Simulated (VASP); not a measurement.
# ZnS (P6_3mc) in VASP: notebook

ZnS is run at these levels: PBE; tasks: single point.

Everything below comes from runs of VASP 6.6.1. Logs are shortened: lines on timing, memory, paths and dates and some standing lists are left out, and cuts for length are marked.

## 1. The cell of the first run

Symmetry: P6_3mc, No. 186, hexagonal system. The conventional cell has a = 3.811 Å, b = 3.811 Å, c = 6.234 Å, α = 90.00°, β = 90.00°, γ = 120.00°. Within 3.1 Å of Zn (site symmetry 3m) lie 4 S at 2.33 to 2.34 Å. Within 3.1 Å of S (site symmetry 3m) lie 4 Zn at 2.33 to 2.34 Å.

## 2. Single point, PBE

INCAR reads:

```
  ALGO = Normal
  EDIFF = 1E-6
  ENCUT = 500
  GGA = PE
  GGA_COMPAT = F
  ISIF = 2
  ISMEAR = -1
  LASPH = T
  LCHARG = F
  LREAL = F
  LWAVE = F
  NBANDS = 26
  NELM = 120
  PREC = Accurate
  SIGMA = 0.02
```

KPOINTS reads:

```
k-points
0
Gamma
  7 7 4
```

POSCAR reads:

```
ZnS
1.0
    3.8109987800      0.0000000000      0.0000000000
   -1.9054993900      3.3004217600      0.0000000000
    0.0000000000      0.0000000000      6.2340000000
Zn S
2 2
Direct
    0.6666666700      0.3333333300      0.0000000000
    0.3333333300      0.6666666700      0.5000000000
    0.6666666700      0.3333333300      0.3750000000
    0.3333333300      0.6666666700      0.8750000000
```

Potentials or basis: VASP PAW PBE potentials, release 64 (Zn, S).

Command:

```
$ cat potpaw_PBE.64/Zn/POTCAR potpaw_PBE.64/S/POTCAR > POTCAR
$ mpirun -np 1 vasp_std > vasp.out
```

OUTCAR:

```text
EDIFF = 1E-6
   ENCUT = 500
   GGA = PE
   ISIF = 2
   ISMEAR = -1
   LASPH = T
   LREAL = F
   NELM = 120
   PREC = Accurate

 ion  position               nearest neighbor table
   1  0.667  0.333  0.000-   4 2.33   4 2.33   4 2.33   3 2.34
   2  0.333  0.667  0.500-   3 2.33   3 2.33   3 2.33   4 2.34
   3  0.667  0.333  0.375-   2 2.33   2 2.33   2 2.33   1 2.34
   4  0.333  0.667  0.875-   1 2.33   1 2.33   1 2.33   2 2.34

  LATTYP: Found a hexagonal cell.
 ALAT       =     3.8109987800
 C/A-ratio  =     1.6357916546

  Lattice vectors:

 A1 = (   3.8109987800,   0.0000000000,   0.0000000000)
 A2 = (  -1.9054993900,   3.3004217600,   0.0000000000)
 A3 = (   0.0000000000,   0.0000000000,   6.2340000000)

Analysis of symmetry for initial positions (statically):
=====================================================================
 Subroutine PRICEL returns:
 Original cell was already a primitive cell.

 Routine SETGRP: Setting up the symmetry group for a
 hexagonal supercell.

 Subroutine GETGRP returns: Found 12 space group operations
 (whereof  6 operations were pure point group operations)
 out of a pool of 24 trial point group operations.

The static configuration has the point symmetry C_3v.
 The point group associated with its full space group is C_6v.

Analysis of symmetry for dynamics (positions and initial velocities):
=====================================================================
 Subroutine PRICEL returns:
 Original cell was already a primitive cell.

 Routine SETGRP: Setting up the symmetry group for a
 hexagonal supercell.

 Subroutine GETGRP returns: Found 12 space group operations
 (whereof  6 operations were pure point group operations)
 out of a pool of 24 trial point group operations.

The dynamic configuration has the point symmetry C_3v.
 The point group associated with its full space group is C_6v.

 Subroutine INISYM returns: Found 12 space group operations
 (whereof  6 operations are pure point group operations),
 and found     1 'primitive' translations

----------------------------------------------------------------------------------------

                                     Primitive cell

  volume of cell :      78.4106

  direct lattice vectors                    reciprocal lattice vectors
     3.810998780  0.000000000  0.000000000     0.262398405  0.151495789  0.000000000
    -1.905499390  3.300421760  0.000000000     0.000000000  0.302991579  0.000000000
     0.000000000  0.000000000  6.234000000     0.000000000  0.000000000  0.160410651

  length of vectors
     3.810998780  3.810998782  6.234000000     0.302991579  0.302991579  0.160410651

  position of ions in fractional coordinates (direct lattice)
     0.666666670  0.333333330  0.000000000
     0.333333330  0.666666670  0.500000000
     0.666666670  0.333333330  0.375000000
     0.333333330  0.666666670  0.875000000

  ion indices of the primitive-cell ions
   primitive index   ion index
                 1           1
                 2           2
                 3           3
                 4           4

----------------------------------------------------------------------------------------

 KPOINTS: k-points

Automatic generation of k-mesh.
 Grid dimensions read from file:
 generate k-points for:    7    7    4

 Generating k-lattice:

  Cartesian coordinates                     Fractional coordinates (reciprocal lattice)
     0.037485486  0.021642256  0.000000000     0.142857143 -0.000000000  0.000000000
     0.000000000  0.043284511  0.000000000     0.000000000  0.142857143  0.000000000
     0.000000000  0.000000000  0.040102663     0.000000000  0.000000000  0.250000000

  Length of vectors
     0.043284511  0.043284511  0.040102663

  Shift w.r.t. Gamma in fractional coordinates (k-lattice)
     0.000000000  0.000000000  0.000000000

 Subroutine IBZKPT returns following result:
 ===========================================

 Found     24 irreducible k-points:

 Following reciprocal coordinates:
            Coordinates               Weight
  0.000000  0.000000  0.000000      1.000000
  0.142857  0.000000  0.000000      6.000000
  0.285714  0.000000  0.000000      6.000000
  0.428571  0.000000  0.000000      6.000000
  0.142857  0.142857  0.000000      6.000000
  0.285714  0.142857  0.000000     12.000000
[... 16 lines left out ...]
  0.428571  0.142857  0.500000      6.000000
  0.285714  0.285714  0.500000      6.000000
   k-points           NKPTS =     24   k-points in BZ     NKDIM =     24   number of bands    NBANDS=     26
   number of dos      NEDOS =    301   number of ions     NIONS =      4
   total plane-waves  NPLWV =  37632
   dimension x,y,z NGX =    28 NGY =   28 NGZ =   48
   dimension x,y,z NGXF=    56 NGYF=   56 NGZF=   96
   ions per type =               2   2
   NGX,Y,Z   is equivalent  to a cutoff of  12.21, 12.21, 12.80 a.u.
   NGXF,Y,Z  is equivalent  to a cutoff of  24.43, 24.43, 25.60 a.u.
 SYSTEM =  unknown system
   PREC   = accura    normal or accurate (medium, high low for compatibility)
   ISTART =      0    job   : 0-new  1-cont  2-samecut
   ICHARG =      2    charge: 1-file 2-atom 10-const
   ISPIN  =      1    spin polarized calculation?
   LNONCOLLINEAR =      F non collinear calculations
   LSORBIT =      F    spin-orbit coupling
   LASPH  =      T    aspherical Exc in radial PAW
   ENCUT  =  500.0 eV  36.75 Ry    6.06 a.u.   6.95  6.95 11.37*2*pi/ulx,y,z
   NELM   =    120;   NELMIN=  2; NELMDL= -5     # of ELM steps
   EDIFF  = 0.1E-05   stopping-criterion for ELM
   LREAL  =      F    real-space projection
   EDIFFG = 0.1E-04   stopping-criterion for IOM
   NSW    =      0    number of steps for IOM
   IBRION =     -1    ionic relax: 0-MD 1-quasi-New 2-CG
   NFREE  =      0    steps in history (QN), initial steepest desc. (CG)
   ISIF   =      2    stress and relaxation
   ISYM   =      2    0-nonsym 1-usesym 2-fastsym
   POTIM  = 0.5000    time-step for ionic-motion
   TEBEG  =    0.0;   TEEND  =   0.0 temperature during run
   PSTRESS=    0.0 pullay stress
   NELECT =      36.0000    total number of electrons
   NUPDOWN=      -1.0000    fix difference up-down
   EMIN   =  10.00;   EMAX   =-10.00  energy-range for DOS
   EFERMI =   0.00;   METHOD = LEGACY
   ISMEAR =    -1;   SIGMA  =   0.02  broadening in eV -4-tet -1-fermi 0-gaus
   EFERMI_NEDOS =   21; number of points for ismear=-14 and -15
   IALGO  =     38    algorithm
   IMIX   =      4    mixing-type and parameters
     AMIX     =   0.40;   BMIX     =  1.00
     AMIX_MAG =   1.60;   BMIX_MAG =  1.00
  volume/ion in A,a.u.               =      19.60       132.29
  Fermi-wavevector in a.u.,A,eV,Ry     =   1.262944  2.386617 21.701656  1.595027
  Thomas-Fermi vector in A             =   2.396326
   LORBIT       =      0    0 simple, 1 ext, 2 COOP (PROOUT), +10 PAW based schemes
   GGA     = PE    functional components
   LHFCALC =     F    Hartree Fock is set to
   AEXX    =    0.0000 exact exchange contribution
   IVDW    =     0    specifies the selected vdW correction
   LEPSILON=     F    determine dielectric tensor
   LRPA    =     F    only Hartree local field effects (RPA)
 non-spin polarized calculation
  energy-cutoff  :      500.00
  volume of cell :       78.41
 maximum number of plane-waves:      2006
 NGX is ok and might be reduce to    28

 number of electron      35.9999977 magnetization

 Free energy of the ion-electron system (eV)
  ---------------------------------------------------
  ext. energy  EPLUGINS =         0.00000000
  ---------------------------------------------------
  free energy    TOTEN  =       -13.67426093 eV

  energy without entropy =      -13.67426093  energy(sigma->0) =      -13.67426093

 E-fermi :   2.6371     XC(G=0):  -9.6533

 val. band max:        2.1802833281   @ k =   0.0000   0.0000   0.0000
 cond. band min:       4.4015145992   @ k =   0.0000   0.0000   0.0000
 fundamental gap:      2.2212312710
 Fermi energy:         2.6370833131

 k-point     1 :       0.0000    0.0000    0.0000
  band No.  band energies     occupation
      1     -11.0257      2.00000
      2     -10.0785      2.00000
      3      -4.1830      2.00000
      4      -4.1720      2.00000
      5      -4.1720      2.00000
      6      -4.0895      2.00000
[... 18 lines left out ...]
     25       9.8705      0.00000
     26      11.4782      0.00000

 k-point     2 :       0.1429    0.0000    0.0000
  band No.  band energies     occupation
      1     -10.8893      2.00000
      2     -10.0039      2.00000
      3      -4.1845      2.00000
      4      -4.1530      2.00000
      5      -4.1455      2.00000
      6      -4.0733      2.00000
[... 18 lines left out ...]
     25      10.4782      0.00000
     26      10.6587      0.00000

 k-point     3 :       0.2857    0.0000    0.0000
  band No.  band energies     occupation
      1     -10.5379      2.00000
      2      -9.8467      2.00000
      3      -4.1838      2.00000
      4      -4.1069      2.00000
      5      -4.0958      2.00000
      6      -3.9879      2.00000
[... 18 lines left out ...]
     25      10.9316      0.00000
     26      11.2162      0.00000

 k-point     4 :       0.4286    0.0000    0.0000
  band No.  band energies     occupation
      1     -10.1683      2.00000
      2      -9.7670      2.00000
      3      -4.1645      2.00000
      4      -4.0692      2.00000
      5      -4.0082      2.00000
      6      -3.8809      2.00000
[... 18 lines left out ...]
     25      11.2185      0.00000
     26      13.2696      0.00000
[... 496 lines left out ...]
      1     -10.0209      2.00000
      2     -10.0209      2.00000
      3      -4.1429      2.00000
      4      -4.1429      2.00000
      5      -3.9922      2.00000
      6      -3.9922      2.00000
[... 18 lines left out ...]
     25      10.8418      0.00000
     26      10.8418      0.00000

 k-point    23 :       0.4286    0.1429    0.5000
  band No.  band energies     occupation
      1      -9.8928      2.00000
      2      -9.8928      2.00000
      3      -4.1288      2.00000
      4      -4.1288      2.00000
      5      -3.9770      2.00000
      6      -3.9770      2.00000
[... 18 lines left out ...]
     25      11.8895      0.00000
     26      11.8895      0.00000

 k-point    24 :       0.2857    0.2857    0.5000
  band No.  band energies     occupation
      1      -9.8645      2.00000
      2      -9.8645      2.00000
      3      -4.0718      2.00000
      4      -4.0718      2.00000
      5      -3.9932      2.00000
      6      -3.9932      2.00000
[... 18 lines left out ...]
     25      11.2272      0.00000
     26      11.2272      0.00000

------------------------ aborting loop because EDIFF is reached ----------------------------------------

  FORCE on cell =-STRESS in cart. coord.  units (eV):
  Direction    XX          YY          ZZ          XY          YZ          ZX
  --------------------------------------------------------------------------------------
  -------------------------------------------------------------------------------------
  Total        1.0926655      1.0926655      1.2236168      0.0000000      0.0000000      0.0000000
  in kB       22.3266097     22.3266098     25.0023579      0.0000000      0.0000000      0.0000000
  external PRESSURE =      23.2185258 kB  Pullay stress =       0.0000000 kB

 VOLUME and BASIS-vectors are now :
 -----------------------------------------------------------------------------
  energy-cutoff  :      500.00
  volume of cell :       78.41
      direct lattice vectors                 reciprocal lattice vectors
     3.810998780  0.000000000  0.000000000     0.262398405  0.151495789  0.000000000
    -1.905499390  3.300421760  0.000000000     0.000000000  0.302991579  0.000000000
     0.000000000  0.000000000  6.234000000     0.000000000  0.000000000  0.160410651

 POSITION                                       TOTAL-FORCE (eV/Angst)
 -----------------------------------------------------------------------------------
      1.90550      1.10014      0.00000         0.000000      0.000000      0.007483
     -0.00000      2.20028      3.11700        -0.000000      0.000000      0.007483
      1.90550      1.10014      2.33775        -0.000000      0.000000     -0.007483
     -0.00000      2.20028      5.45475         0.000000     -0.000000     -0.007483
 -----------------------------------------------------------------------------------
    total drift:                                0.000002     -0.000002      0.000020

  FREE ENERGIE OF THE ION-ELECTRON SYSTEM (eV)
  ---------------------------------------------------
  free  energy   TOTEN  =       -13.6742609267 eV

  energy  without entropy=      -13.6742609267  energy(sigma->0) =      -13.67426093
```

Wall time 51 s (1 thread of Intel Xeon 8481C, shared host); peak memory 0.2 GiB.

Results:

| Quantity | Value |
| --- | --- |
| Free energy | -13.6743 eV |
| Pressure | 2.3 GPa |
| Largest force | 0.007 eV/Å |
| Band gap on the k mesh | 2.22 eV |

Forces on the atoms (eV/Å):
```
Zn   0.000  0.000  0.007
Zn   0.000  0.000  0.007
S    0.000  0.000 -0.007
S    0.000  0.000 -0.007
```

Stress tensor (GPa, compression positive):
```
2.23 0.00 0.00
0.00 2.23 0.00
0.00 0.00 2.50
```

(Continued in part 2 of 2.)
